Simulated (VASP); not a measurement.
A run of VASP 6.6.1 is set up as follows.

The input INCAR:

```
SYSTEM = AgO
ALGO     = Normal         ! electronic algorithm
EDIFF    = 1E-6           ! SCF threshold, eV
ENCUT    = 520            ! plane-wave cutoff, eV
GGA      = PS             ! functional
ISIF     = 2              ! what is computed and relaxed
ISMEAR   = 0              ! smearing method
LASPH    = .TRUE.         ! aspherical terms in the spheres
LCHARG   = .FALSE.        ! write CHGCAR
LREAL    = .FALSE.        ! projectors in reciprocal space
LWAVE    = .FALSE.        ! write WAVECAR
NBANDS   = 16             ! bands
NELM     = 60             ! most SCF steps
PREC     = Accurate       ! precision mode
SIGMA    = 0.15           ! smearing width, eV
```

File KPOINTS:

```
k-points
0
G
  18 18 18
  0 0 0
```

Contents of POSCAR:

```
AgO
1.0
    0.0000000000      2.2876000000      2.3478000000
    2.2876000000      0.0000000000      2.3478000000
    2.2876000000      2.2876000000      0.0000000000
Ag O
1 1
Direct
    0.0000000000      0.0000000000      0.0000000000
    0.7500000000      0.7500000000      0.7500000000
```

Potentials or basis: VASP PAW PBE potentials, release 64 (Ag, O).

Run with:

```console
$ cat potpaw_PBE.64/Ag/POTCAR potpaw_PBE.64/O/POTCAR > POTCAR
$ mpirun -np 1 vasp_std > vasp.out
```

Task: What does it give for the band gap on the k mesh?

Result: Zero (an odd number of electrons rules out a gap without spin polarisation).

Task: What does it give for the pressure?

Result: 38.1 GPa.

Stress tensor (GPa, compression positive):
```
37.42  0.00  0.00
 0.00 37.42  0.00
 0.00  0.00 39.52
```

Caveat: the cell differs from its parent crystal (strain -0.050 along x and y, -0.025 along z); the cell stands under pressure; the PAW data sets were made with another functional, which shifts forces and pressure a little; an odd number of electrons without spin polarisation forces a metal; a magnetic or distorted state may lie lower.

The PBEsol single point behind this (2 atoms in its input) needed 1.8 min of wall time on one MPI rank of Intel Xeon Platinum 8488C (Sapphire Rapids). The host was shared with other jobs, which can slow a run.
